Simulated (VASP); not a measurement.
# Hg (P-1) in VASP: single point with PBE

Aim: the single point of Hg with PBE.

Everything below comes from runs of VASP 6.6.1. Logs are shortened: lines on timing, memory, paths and dates and some standing lists are left out, and cuts for length are marked.

## (1) The cell of the first run

The typed cell holds 3 atoms: a = 3.590 Å, b = 3.590 Å, c = 8.652 Å, α = 90.10°, β = 101.84°, γ = 119.86°.

## (2) Single point, PBE

The input, INCAR:

```
SYSTEM = Hg
ALGO = Normal ; EDIFF = 1E-6
ENCUT = 500 ; GGA = PE
GGA_COMPAT = .False. ; ISIF = 2
ISMEAR = 0 ; LASPH = .True.
LCHARG = .False. ; LREAL = .False.
LWAVE = .False. ; NBANDS = 25
NELM = 120 ; PREC = Accurate
SIGMA = 0.01
```

The input, KPOINTS:

```
k-points
0
Gamma
  10 10 4
  0 0 0
```

The input, POSCAR:

```
Hg
1.0
    3.5843382903     -0.1071672698     -0.1715854338
   -1.6883674861      3.1643303480      0.1537128424
   -1.4089831938     -1.1798859726      8.4543209435
Hg
3
Direct
    0.5578493286      0.7779539777      0.3360949947
    0.4421506714      0.2220460223      0.6639050053
    0.0000000000      0.0000000000      0.0000000000
```

Potentials or basis: VASP PAW PBE potentials, release 64 (Hg).

On the command line:

```bash
> cat potpaw_PBE.64/Hg/POTCAR > POTCAR
> mpirun -np 1 vasp_std > vasp.out
```

OUTCAR:

```text
SYSTEM = Hg
   EDIFF = 1E-6
   ENCUT = 500
   GGA = PE
   ISIF = 2
   ISMEAR = 0
   LASPH = .True.
   LREAL = .False.
   NELM = 120
   PREC = Accurate

 ion  position               nearest neighbor table
   1  0.558  0.778  0.336-   2 3.45   2 3.45   2 3.45   3 3.50   3 3.50   3 3.51
   2  0.442  0.222  0.664-   1 3.45   1 3.45   1 3.45   3 3.50   3 3.50   3 3.51
   3  0.000  0.000  0.000-   1 3.50   2 3.50   1 3.50   2 3.50   2 3.51   1 3.51

  LATTYP: Found a triclinic cell.
 ALAT       =     3.5900428081
 B/A-ratio  =     0.9999531193
 C/A-ratio  =     2.6132653605
 COS(alpha) =     0.0000672946
 COS(beta)  =     0.3855362817
 COS(gamma) =     0.4979256499

  Lattice vectors:

 A1 = (  -3.5843382903,   0.1071672698,   0.1715854338)
 A2 = (  -1.6883674861,   3.1643303480,   0.1537128424)
 A3 = (  -4.0713259007,  -1.7701098358,  -8.2648629183)

Analysis of symmetry for initial positions (statically):
=====================================================================
 Subroutine PRICEL returns:
 Original cell was already a primitive cell.

 Routine SETGRP: Setting up the symmetry group for a
 triclinic supercell.

 Subroutine GETGRP returns: Found  2 space group operations
 (whereof  2 operations were pure point group operations)
 out of a pool of  2 trial point group operations.

The static configuration has the point symmetry S_2 .

Analysis of symmetry for dynamics (positions and initial velocities):
=====================================================================
 Subroutine PRICEL returns:
 Original cell was already a primitive cell.

 Routine SETGRP: Setting up the symmetry group for a
 triclinic supercell.

 Subroutine GETGRP returns: Found  2 space group operations
 (whereof  2 operations were pure point group operations)
 out of a pool of  2 trial point group operations.

The dynamic configuration has the point symmetry S_2 .

 Subroutine INISYM returns: Found  2 space group operations
 (whereof  2 operations are pure point group operations),
 and found     1 'primitive' translations

----------------------------------------------------------------------------------------

                                     Primitive cell

  volume of cell :      93.9259

  direct lattice vectors                    reciprocal lattice vectors
     3.584338290 -0.107167270 -0.171585434     0.286753960  0.149664997  0.068677206
    -1.688367486  3.164330348  0.153712842     0.011801618  0.320054219  0.046633641
    -1.408983194 -1.179885973  8.454320944     0.005605269 -0.002781549  0.118828682

  length of vectors
     3.590042808  3.589874504  8.651757461     0.330672048  0.323649004  0.118993327

  position of ions in fractional coordinates (direct lattice)
     0.557849329  0.777953978  0.336094995
     0.442150671  0.222046022  0.663905005
     0.000000000  0.000000000  0.000000000

  ion indices of the primitive-cell ions
   primitive index   ion index
                 1           1
                 2           2
                 3           3

----------------------------------------------------------------------------------------

 KPOINTS: k-points

Automatic generation of k-mesh.
 Grid dimensions read from file:
 generate k-points for:   10   10    4

 Generating k-lattice:

  Cartesian coordinates                     Fractional coordinates (reciprocal lattice)
     0.028675396  0.014966500  0.006867721     0.100000000 -0.000000000  0.000000000
     0.001180162  0.032005422  0.004663364    -0.000000000  0.100000000  0.000000000
     0.001401317 -0.000695387  0.029707171     0.000000000  0.000000000  0.250000000

  Length of vectors
     0.033067205  0.032364900  0.029748332

  Shift w.r.t. Gamma in fractional coordinates (k-lattice)
     0.000000000  0.000000000  0.000000000

 Subroutine IBZKPT returns following result:
 ===========================================

 Found    204 irreducible k-points:

 Following reciprocal coordinates:
            Coordinates               Weight
  0.000000  0.000000  0.000000      1.000000
  0.100000  0.000000  0.000000      2.000000
  0.200000  0.000000  0.000000      2.000000
  0.300000  0.000000  0.000000      2.000000
  0.400000  0.000000  0.000000      2.000000
  0.500000  0.000000  0.000000      1.000000
[... 16 lines left out ...]
 -0.400000  0.200000 -0.000000      2.000000
 -0.300000  0.200000 -0.000000      2.000000
 [... further k-points ...]
   k-points           NKPTS =    204   k-points in BZ     NKDIM =    204   number of bands    NBANDS=     25
   number of dos      NEDOS =    301   number of ions     NIONS =      3
   total plane-waves  NPLWV =  50176
   dimension x,y,z NGX =    28 NGY =   28 NGZ =   64
   dimension x,y,z NGXF=    56 NGYF=   56 NGZF=  128
   ions per type =               3
   NGX,Y,Z   is equivalent  to a cutoff of  12.97, 12.97, 12.30 a.u.
   NGXF,Y,Z  is equivalent  to a cutoff of  25.93, 25.93, 24.60 a.u.
 SYSTEM =  Hg
   PREC   = accura    normal or accurate (medium, high low for compatibility)
   ISTART =      0    job   : 0-new  1-cont  2-samecut
   ICHARG =      2    charge: 1-file 2-atom 10-const
   ISPIN  =      1    spin polarized calculation?
   LNONCOLLINEAR =      F non collinear calculations
   LSORBIT =      F    spin-orbit coupling
   LASPH  =      T    aspherical Exc in radial PAW
   ENCUT  =  500.0 eV  36.75 Ry    6.06 a.u.   6.55  6.55 15.77*2*pi/ulx,y,z
   NELM   =    120;   NELMIN=  2; NELMDL= -5     # of ELM steps
   EDIFF  = 0.1E-05   stopping-criterion for ELM
   LREAL  =      F    real-space projection
   EDIFFG = 0.1E-04   stopping-criterion for IOM
   NSW    =      0    number of steps for IOM
   IBRION =     -1    ionic relax: 0-MD 1-quasi-New 2-CG
   NFREE  =      0    steps in history (QN), initial steepest desc. (CG)
   ISIF   =      2    stress and relaxation
   ISYM   =      2    0-nonsym 1-usesym 2-fastsym
   POTIM  = 0.5000    time-step for ionic-motion
   TEBEG  =    0.0;   TEEND  =   0.0 temperature during run
   PSTRESS=    0.0 pullay stress
   NELECT =      36.0000    total number of electrons
   NUPDOWN=      -1.0000    fix difference up-down
   EMIN   =  10.00;   EMAX   =-10.00  energy-range for DOS
   EFERMI =   0.00;   METHOD = LEGACY
   ISMEAR =     0;   SIGMA  =   0.01  broadening in eV -4-tet -1-fermi 0-gaus
   EFERMI_NEDOS =   21; number of points for ismear=-14 and -15
   IALGO  =     38    algorithm
   IMIX   =      4    mixing-type and parameters
     AMIX     =   0.40;   BMIX     =  1.00
     AMIX_MAG =   1.60;   BMIX_MAG =  1.00
  volume/ion in A,a.u.               =      31.31       211.28
  Fermi-wavevector in a.u.,A,eV,Ry     =   1.189179  2.247222 19.240630  1.414146
  Thomas-Fermi vector in A             =   2.325292
   LORBIT       =      0    0 simple, 1 ext, 2 COOP (PROOUT), +10 PAW based schemes
   GGA     = PE    functional components
   LHFCALC =     F    Hartree Fock is set to
   AEXX    =    0.0000 exact exchange contribution
   IVDW    =     0    specifies the selected vdW correction
   LEPSILON=     F    determine dielectric tensor
   LRPA    =     F    only Hartree local field effects (RPA)
 non-spin polarized calculation
 Gauss-broadening in eV      SIGMA  =   0.01
  energy-cutoff  :      500.00
  volume of cell :       93.93
 maximum number of plane-waves:      2439
 NGX is ok and might be reduce to    28

 number of electron      35.9999999 magnetization

 Free energy of the ion-electron system (eV)
  ---------------------------------------------------
  ext. energy  EPLUGINS =         0.00000000
  ---------------------------------------------------
  free energy    TOTEN  =        -0.55912122 eV

  energy without entropy =       -0.55912122  energy(sigma->0) =       -0.55912122

 E-fermi :   0.2052     XC(G=0):  -9.3379

 val. band max:        0.1601373465   @ k =  -0.3000   0.4000   0.5000
 cond. band min:       0.5104142653   @ k =  -0.0000   0.0000   0.5000
 fundamental gap:      0.3502769189
 Fermi energy:         0.2052117066

 k-point     1 :       0.0000    0.0000    0.0000
  band No.  band energies     occupation
      1      -6.1923      2.00000
      2      -5.7804      2.00000
      3      -5.7522      2.00000
      4      -5.4547      2.00000
      5      -5.4476      2.00000
      6      -5.3933      2.00000
[... 17 lines left out ...]
     24      11.1318      0.00000
     25      12.6470      0.00000

 k-point     2 :       0.1000    0.0000    0.0000
  band No.  band energies     occupation
      1      -6.0213      2.00000
      2      -5.7377      2.00000
      3      -5.6692      2.00000
      4      -5.4674      2.00000
      5      -5.4323      2.00000
      6      -5.4177      2.00000
[... 17 lines left out ...]
     24      10.9624      0.00000
     25      11.4582      0.00000

 k-point     3 :       0.2000    0.0000    0.0000
  band No.  band energies     occupation
      1      -5.7075      2.00000
      2      -5.6956      2.00000
      3      -5.5460      2.00000
      4      -5.4715      2.00000
      5      -5.4209      2.00000
      6      -5.4000      2.00000
[... 17 lines left out ...]
     24       9.6617      0.00000
     25      10.3417      0.00000

 k-point     4 :       0.3000    0.0000    0.0000
  band No.  band energies     occupation
      1      -5.7769      2.00000
      2      -5.7270      2.00000
      3      -5.6244      2.00000
      4      -5.5534      2.00000
      5      -5.4517      2.00000
      6      -5.3868      2.00000
[... 17 lines left out ...]
     24       7.9315      0.00000
     25       9.7678      0.00000

 k-point     5 :       0.4000    0.0000    0.0000
  band No.  band energies     occupation
      1      -5.8572      2.00000
      2      -5.8446      2.00000
      3      -5.6972      2.00000
      4      -5.6410      2.00000
      5      -5.4914      2.00000
      6      -5.4267      2.00000
[... 17 lines left out ...]
     24       8.0221      0.00000
     25       9.4774      0.00000

 k-point     6 :       0.5000    0.0000    0.0000
  band No.  band energies     occupation
      1      -5.9001      2.00000
      2      -5.8824      2.00000
      3      -5.7138      2.00000
      4      -5.6817      2.00000
      5      -5.5126      2.00000
      6      -5.4420      2.00000
[... 17 lines left out ...]
     24       7.2790      0.00000
     25       9.5174      0.00000
[... 393 lines left out ...]
 k-point    21 :       0.4000    0.2000    0.0000
  band No.  band energies     occupation
      1      -5.7844      2.00000
      2      -5.7166      2.00000
      3      -5.6382      2.00000
      4      -5.5894      2.00000
      5      -5.4405      2.00000
      6      -5.4211      2.00000
[... 17 lines left out ...]
     24       5.9634      0.00000
     25       6.2681      0.00000

 k-point    22 :       0.5000    0.2000    0.0000
  band No.  band energies     occupation
      1      -5.7527      2.00000
      2      -5.7054      2.00000
      3      -5.6340      2.00000
      4      -5.5692      2.00000
      5      -5.4495      2.00000
      6      -5.4243      2.00000
[... 17 lines left out ...]
     24       6.0768      0.00000
     25       6.8792      0.00000

 k-point    23 :      -0.4000    0.2000   -0.0000
  band No.  band energies     occupation
      1      -5.6980      2.00000
      2      -5.6587      2.00000
      3      -5.6236      2.00000
      4      -5.5050      2.00000
      5      -5.4604      2.00000
      6      -5.4529      2.00000
[... 17 lines left out ...]
     24       7.1635      0.00000
     25       8.5640      0.00000

 k-point    24 :      -0.3000    0.2000   -0.0000
  band No.  band energies     occupation
      1      -5.6873      2.00000
      2      -5.6292      2.00000
      3      -5.6164      2.00000
      4      -5.5111      2.00000
      5      -5.4612      2.00000
      6      -5.4057      2.00000
[... 17 lines left out ...]
     24       7.9662      0.00000
     25       8.6010      0.00000

 [... further k-points ...]

------------------------ aborting loop because EDIFF is reached ----------------------------------------

  FORCE on cell =-STRESS in cart. coord.  units (eV):
  Direction    XX          YY          ZZ          XY          YZ          ZX
  --------------------------------------------------------------------------------------
  -------------------------------------------------------------------------------------
  Total        0.0243874      0.0208649      0.0375963     -0.0034635     -0.0047263     -0.0103721
  in kB        0.4159966      0.3559109      0.6413141     -0.0590795     -0.0806210     -0.1769253
  external PRESSURE =       0.4710739 kB  Pullay stress =       0.0000000 kB

 VOLUME and BASIS-vectors are now :
 -----------------------------------------------------------------------------
  energy-cutoff  :      500.00
  volume of cell :       93.93
      direct lattice vectors                 reciprocal lattice vectors
     3.584338290 -0.107167270 -0.171585434     0.286753960  0.149664997  0.068677206
    -1.688367486  3.164330348  0.153712842     0.011801618  0.320054219  0.046633641
    -1.408983194 -1.179885973  8.454320944     0.005605269 -0.002781549  0.118828682

 POSITION                                       TOTAL-FORCE (eV/Angst)
 -----------------------------------------------------------------------------------
      0.21250      2.00537      2.86532        -0.000096      0.000147      0.001020
      0.27449     -0.12809      5.57113         0.000096     -0.000147     -0.001020
      0.00000      0.00000      0.00000        -0.000000      0.000000      0.000000
 -----------------------------------------------------------------------------------
    total drift:                                0.000000      0.000000      0.000000

  FREE ENERGIE OF THE ION-ELECTRON SYSTEM (eV)
  ---------------------------------------------------
  free  energy   TOTEN  =        -0.5591212161 eV

  energy  without entropy=       -0.5591212161  energy(sigma->0) =       -0.55912122
```

Wall time 9.4 min (1 thread of AMD EPYC 9755, shared host); peak memory 0.42 GiB.

Results:

* Free energy: -0.5591 eV
* Pressure: 0.0 GPa
* Band gap on the k mesh: 0.35 eV (least direct gap 1.17 eV)

Caveat: spin-orbit coupling is left out, which moves the levels of the heavy elements.
